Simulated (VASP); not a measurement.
# SrC2 (I4/mmm) in VASP: notebook

SrC2 is run at these levels: LDA; tasks: vibrations by perturbation theory.

Program: VASP 6.6.1. These are calculated values, not measurements. Logs are shortened: lines on timing, memory, paths and dates and some standing lists are left out, and cuts for length are marked.

### 1 The cell of the first run

It takes space group I4/mmm (No. 139, tetragonal). The conventional cell has a = 3.991 Å, b = 3.991 Å, c = 6.684 Å, α = 90.00°, β = 90.00°, γ = 90.00°. Sr (site symmetry 4/mmm) has 10 C at 2.72 to 2.89 Å within 3.6 Å. C (site symmetry 4mm) has 1 C at 1.25 Å within 1.7 Å.

### 2 Vibrations by perturbation theory, LDA

INCAR reads:

```
PREC = Accurate ; ENCUT = 520
EDIFF = 1E-8 ; ISMEAR = 0
SIGMA = 0.01 ; LREAL = False
LASPH = True ; NELM = 60
ALGO = Normal ; ISIF = 2
LWAVE = False ; LCHARG = False
IBRION = 8 ; NSW = 1
LEPSILON = True
```

KPOINTS reads:

```
regular mesh
0
Gamma
  10 10 10
```

POSCAR reads:

```
SrC2
1.0
   -1.9957174602      1.9957174602      3.3421376180
    1.9957174602     -1.9957174602      3.3421376180
    1.9957174602      1.9957174602     -3.3421376180
Sr C
1 2
Direct
    0.0000000000      0.0000000000      0.0000000000
    0.4063724269      0.4063724269      0.0000000000
    0.5936275731      0.5936275731      0.0000000000
```

Potentials or basis: VASP PAW LDA potentials, release 64 (Sr_sv, C).

Command:

```
$ cat potpaw_LDA.64/Sr_sv/POTCAR potpaw_LDA.64/C/POTCAR > POTCAR
$ mpirun -np 1 vasp_std > vasp.out
```

OUTCAR:

```text
PREC = Accurate
   ENCUT = 520
   EDIFF = 1E-8
   ISMEAR = 0
   LREAL = False
   LASPH = True
   NELM = 60
   ISIF = 2
   IBRION = 8
   NSW = 1
   LEPSILON = True

 ion  position               nearest neighbor table
   1  0.000  0.000  0.000-   2 2.72   3 2.72   3 2.89   3 2.89   2 2.89   2 2.89   3 2.89   3 2.89
                             2 2.89   2 2.89
   2  0.406  0.406  0.000-   3 1.25   1 2.72   1 2.89   1 2.89   1 2.89   1 2.89
   3  0.594  0.594  0.000-   2 1.25   1 2.72   1 2.89   1 2.89   1 2.89   1 2.89

  LATTYP: Found a body centered tetragonal cell.
 ALAT       =     3.9914349204
 C/A-ratio  =     1.6746546967

  Lattice vectors:

 A1 = (  -1.9957174602,   1.9957174602,   3.3421376180)
 A2 = (   1.9957174602,  -1.9957174602,   3.3421376180)
 A3 = (   1.9957174602,   1.9957174602,  -3.3421376180)

Analysis of symmetry for initial positions (statically):
=====================================================================
 Subroutine PRICEL returns:
 Original cell was already a primitive cell.

 Routine SETGRP: Setting up the symmetry group for a
 body centered tetragonal supercell.

 Subroutine GETGRP returns: Found 16 space group operations
 (whereof 16 operations were pure point group operations)
 out of a pool of 16 trial point group operations.

The static configuration has the point symmetry D_4h.

Analysis of symmetry for dynamics (positions and initial velocities):
=====================================================================
 Subroutine PRICEL returns:
 Original cell was already a primitive cell.

 Routine SETGRP: Setting up the symmetry group for a
 body centered tetragonal supercell.

 Subroutine GETGRP returns: Found 16 space group operations
 (whereof 16 operations were pure point group operations)
 out of a pool of 16 trial point group operations.

The dynamic configuration has the point symmetry D_4h.

 Subroutine INISYM returns: Found 16 space group operations
 (whereof 16 operations are pure point group operations),
 and found     1 'primitive' translations

----------------------------------------------------------------------------------------

                                     Primitive cell

  volume of cell :      53.2454

  direct lattice vectors                    reciprocal lattice vectors
    -1.995717460  1.995717460  3.342137618     0.000000000  0.250536466  0.149604851
     1.995717460 -1.995717460  3.342137618     0.250536466  0.000000000  0.149604851
     1.995717460  1.995717460 -3.342137618     0.250536466  0.250536466  0.000000000

  length of vectors
     4.374432560  4.374432560  4.374432560     0.291804956  0.291804956  0.354312068

  position of ions in fractional coordinates (direct lattice)
     0.000000000  0.000000000  0.000000000
     0.406372427  0.406372427  0.000000000
     0.593627573  0.593627573  0.000000000

  ion indices of the primitive-cell ions
   primitive index   ion index
                 1           1
                 2           2
                 3           3

----------------------------------------------------------------------------------------

 KPOINTS: regular mesh

Automatic generation of k-mesh.
 Grid dimensions read from file:
 generate k-points for:   10   10   10

 Generating k-lattice:

  Cartesian coordinates                     Fractional coordinates (reciprocal lattice)
     0.000000000  0.025053647  0.014960485     0.100000000 -0.000000000  0.000000000
     0.025053647  0.000000000  0.014960485    -0.000000000  0.100000000  0.000000000
     0.025053647  0.025053647  0.000000000     0.000000000  0.000000000  0.100000000

  Length of vectors
     0.029180496  0.029180496  0.035431207

  Shift w.r.t. Gamma in fractional coordinates (k-lattice)
     0.000000000  0.000000000  0.000000000

 Subroutine IBZKPT returns following result:
 ===========================================

 Found    102 irreducible k-points:

 Following reciprocal coordinates:
[... 517 lines left out ...]

 Free energy of the ion-electron system (eV)
  ---------------------------------------------------
  ---------------------------------------------------
  free energy    TOTEN  =        -0.40485393 eV

  energy without entropy =       -0.40485393

------------------------ aborting loop because EDIFF is reached ----------------------------------------

--------------------------------------- Ionic step        2  -------------------------------------------

------------------------ aborting loop because EDIFF is reached ----------------------------------------

--------------------------------------- Ionic step        3  -------------------------------------------

------------------------ aborting loop because EDIFF is reached ----------------------------------------

 PIEZOELECTRIC TENSOR FIELD DIRECTION 3  (e Angst)
 -----------------------------------------------------------------------------
     0.00009  0.00000  0.00000           ( -0.00000  0.00000  0.00000)
     0.00000  0.00009 -0.00000           (  0.00000 -0.00000  0.00000)
     0.00000  0.00000  0.00065           (  0.00000  0.00000 -0.00000)

 PIEZOELECTRIC TENSOR FIELD DIRECTION 3  (C/m^2)
 -----------------------------------------------------------------------------
     0.00003  0.00000  0.00000
     0.00000  0.00003 -0.00000
     0.00000  0.00000  0.00020

--------------------------------------- Ionic step        4  -------------------------------------------

------------------------ aborting loop because EDIFF is reached ----------------------------------------

[... ionic steps 5 to 5 ...]

--------------------------------------- Ionic step        6  -------------------------------------------

------------------------ aborting loop because EDIFF is reached ----------------------------------------

--------------------------------------- Ionic step        7  -------------------------------------------

------------------------ aborting loop because EDIFF is reached ----------------------------------------

[... ionic steps 8 to 8 ...]

--------------------------------------- Ionic step        9  -------------------------------------------

 Free energy of the ion-electron system (eV)
  ---------------------------------------------------
  ---------------------------------------------------
  free energy    TOTEN  =        -0.13937248 eV

  energy without entropy =       -0.13937248

------------------------ aborting loop because EDIFF is reached ----------------------------------------

 INTERNAL STRAIN TENSOR  FOR ION    2  DIRECTION 3   (eV/Angst):
 -----------------------------------------------------------------------------
    -1.91059  0.00000  0.00000
     0.00000 -1.91059  0.00000
     0.00000  0.00000 90.23856

 MACROSCOPIC STATIC DIELECTRIC TENSOR (including local field effects in DFT)
 ------------------------------------------------------
           3.574617     0.000000     0.000000
           0.000000     3.574617     0.000000
          -0.000000     0.000000     4.339532
 ------------------------------------------------------

 PIEZOELECTRIC TENSOR (including local field effects)  for field in x, y, z        (e  Angst)
          XX          YY          ZZ          XY          YZ          ZX
  --------------------------------------------------------------------------------
  x     0.00000     0.00000     0.00000     0.00000     0.00000     0.00000
  y     0.00000     0.00000     0.00000     0.00000     0.00000     0.00000
  z     0.00000     0.00000     0.00000     0.00000     0.00000     0.00000

 PIEZOELECTRIC TENSOR (including local field effects)  for field in x, y, z        (C/m^2)
          XX          YY          ZZ          XY          YZ          ZX
  --------------------------------------------------------------------------------
  x     0.00000     0.00000     0.00000     0.00000     0.00000     0.00000
  y     0.00000     0.00000     0.00000     0.00000     0.00000     0.00000
  z     0.00000     0.00000     0.00000     0.00000     0.00000     0.00000

 BORN EFFECTIVE CHARGES (including local field effects) (in |e|, cummulative output)
 ---------------------------------------------------------------------------------
 ion    1
    1     2.43961     0.00000     0.00000
    2     0.00000     2.43961     0.00000
    3     0.00000    -0.00000     2.15313
 ion    2
    1    -1.21980     0.00000     0.00000
    2     0.00000    -1.21980     0.00000
    3     0.00000    -0.00000    -1.07656
 ion    3
    1    -1.21980     0.00000     0.00000
    2     0.00000    -1.21980     0.00000
    3    -0.00000     0.00000    -1.07656

 INTERNAL STRAIN TENSOR FOR ION    3 for displacements in x,y,z  (eV/Angst):
          X           Y           Z          XY          YZ          ZX
  --------------------------------------------------------------------------------
  x     0.00000     0.00000     0.00000     0.00000     0.00000     2.25927
  y     0.00000     0.00000     0.00000     0.00000     2.48597     0.00000
  z     1.91059     1.91059   -90.23856     0.00000     0.00000     0.00000

 SECOND DERIVATIVES (NOT SYMMETRIZED)
 ------------------------------------
               1X          1Y          1Z          2X          2Y          2Z          3X          3Y          3Z
  1X    -3.068125    0.000000    0.000000    1.534063    0.000000    0.000000    1.534063    0.000000    0.000000
  1Y     0.000000   -3.068125    0.000000    0.000000    1.534063    0.000000    0.000000    1.534063    0.000000
  1Z     0.000000    0.000000   -4.560143    0.000000    0.000000    2.280071    0.000000    0.000000    2.280071
  2X     1.535522    0.000000    0.000000   -2.039897    0.000000    0.000000    0.504375    0.000000    0.000000
  2Y     0.000000    1.535522    0.000000    0.000000   -2.039897    0.000000    0.000000    0.504375    0.000000
  2Z     0.000000    0.000000    2.275174    0.000000    0.000000  -80.686012    0.000000   -0.000000   78.410838
  3X     1.535522    0.000000    0.000000    0.504375    0.000000    0.000000   -2.039897    0.000000    0.000000
  3Y     0.000000    1.535522    0.000000    0.000000    0.504375    0.000000    0.000000   -2.039897    0.000000
  3Z     0.000000    0.000000    2.275174    0.000000   -0.000000   78.410838    0.000000    0.000000  -80.686012

 Eigenvectors and eigenvalues of the dynamical matrix
 ----------------------------------------------------

   1 f  =   56.897336 THz   357.496507 2PiTHz 1897.890846 cm-1   235.308369 meV
             X         Y         Z           dx          dy          dz
      0.000000  0.000000  0.000000     0.000000   -0.000000   -0.000000
      0.000000  0.000000  2.716305     0.000000   -0.000000   -0.707107
      0.000000  0.000000  3.967970    -0.000000    0.000000    0.707107
[... 43 lines left out ...]
   9 f/i=    0.003396 THz     0.021337 2PiTHz    0.113273 cm-1     0.014044 meV
             X         Y         Z           dx          dy          dz
      0.000000  0.000000  0.000000    -0.000000   -0.000000   -0.885701
      0.000000  0.000000  2.716305    -0.000000   -0.000000   -0.328278
      0.000000  0.000000  3.967970    -0.000000   -0.000000   -0.328278

--------------------------------------------------------------------------------------------------------

 MACROSCOPIC STATIC DIELECTRIC TENSOR IONIC CONTRIBUTION
 ------------------------------------------------------
           6.590403     0.000000     0.000000
           0.000000     6.590403     0.000000
           0.000000     0.000000     3.457448
 ------------------------------------------------------

 ELASTIC MODULI CONTR FROM IONIC RELAXATION (kBar)
 Direction    XX          YY          ZZ          XY          YZ          ZX
 --------------------------------------------------------------------------------
 XX          -1.3808     -1.3808     65.2162      0.0000     -0.0000      0.0000
 YY          -1.3808     -1.3808     65.2162      0.0000     -0.0000      0.0000
 ZZ          65.2162     65.2162  -3080.2141      0.0000      0.0000     -0.0000
 XY           0.0000      0.0000      0.0000      0.0000      0.0000      0.0000
 YZ          -0.0000     -0.0000      0.0000      0.0000   -146.1793      0.0000
 ZX           0.0000      0.0000     -0.0000      0.0000      0.0000   -120.7346
 --------------------------------------------------------------------------------

 PIEZOELECTRIC TENSOR IONIC CONTR  for field in x, y, z        (C/m^2)
          XX          YY          ZZ          XY          YZ          ZX
  --------------------------------------------------------------------------------
  x     0.00000     0.00000    -0.00000     0.00000    -0.00000    -0.00000
  y    -0.00000    -0.00000     0.00000     0.00000     0.00000     0.00000
  z     0.00000     0.00000    -0.00000     0.00000    -0.00000     0.00000
```

It took 16 min on 1 thread of Intel Xeon 6975P-C (Granite Rapids), shared host; peak memory 0.63 GiB.

Results:

| Item | Value |
| --- | --- |
| Electronic dielectric tensor (diagonal) | 3.57, 3.57, 4.34 |
| Born charges (mean of the diagonal) | Sr +2.34; C -1.17 e |
| Highest phonon frequency at Γ | 1898 cm⁻¹ |

Phonon frequencies in cm⁻¹ (negative: imaginary):
```tsv
q point	frequencies
(0.000, 0.000, 0.000)	0 0 0 210 210 240 240 256 1898
```

Electronic dielectric tensor:
```
3.57 0.00 0.00
0.00 3.57 0.00
0.00 0.00 4.34
```

Born effective charge tensors (e):
atom 1, Sr
```
2.44 0.00 0.00
0.00 2.44 0.00
0.00 0.00 2.15
```
atom 2, C
```
-1.22  0.00  0.00
 0.00 -1.22  0.00
 0.00  0.00 -1.08
```
atom 3, C
```
-1.22  0.00  0.00
 0.00 -1.22  0.00
 0.00  0.00 -1.08
```

(Part 1 of 2 ends here.)
